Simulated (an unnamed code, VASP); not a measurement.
# Two plane-wave programs on BaZr2

```
Ba Zr
1.0
     3.40281    0.00000    0.00000
    -1.70141    2.94692    0.00000
     0.00000    0.00000   17.63135
Ba Zr
2 4
Direct
  0.33333 0.66667 0.25000
  0.66667 0.33333 0.75000
  0.33333 0.66667 0.56674
  0.66667 0.33333 0.06674
  0.33333 0.66667 0.93326
  0.66667 0.33333 0.43326
```

Alike in both runs: functional PBE; k mesh 6 × 6 × 2; occupations gaussian, width 0.1 eV; no spin polarisation.

The unnamed code relaxed the structure, and its values are those at the end. VASP's run is a single point on that final structure, the one shown.

|  | VASP | unnamed code |
| --- | --- | --- |
| version | VASP 6.6.1 | unnamed code |
| potentials or method | VASP PAW PBE potentials, release 64 (Ba_sv, Zr_sv) | scalar-relativistic, plane waves, PAW |
| plane-wave cutoff (eV) | 520 | 420 |
| valence electrons in the cell | 68 | 68 |

|  | VASP | unnamed code | unnamed code less VASP |
| --- | --- | --- | --- |
| gap on the k mesh at the Fermi level (eV) | none | none | - |
| pressure (GPa) | 0.5 | -0.1 | -0.54 |
| rms of the force components (eV/Å) | 0.008 | 0.004 | -0.0040 |

A gap of «none» marks a metal or a gap that the smearing closes.

Spin-orbit coupling is off throughout.

Run times:

|  | unnamed code | VASP |
| --- | --- | --- |
| wall time | 109 s | not given |
| run on | 1 thread | 1 core |
| processor | Arm Neoverse V1 | virtual AMD Turin |
| launch command | `dft run input.yaml --threads 1 --pin off --max-ram 2560MiB --backend cpu --events-out ev --progress --plain --runs-dir out` | `mpirun -np 1 vasp_std > vasp.out` |

Each run was timed once on a host shared with other jobs, which can slow it. The unnamed code's time covers its whole relaxation, of 14 steps. The unnamed code was a development build.
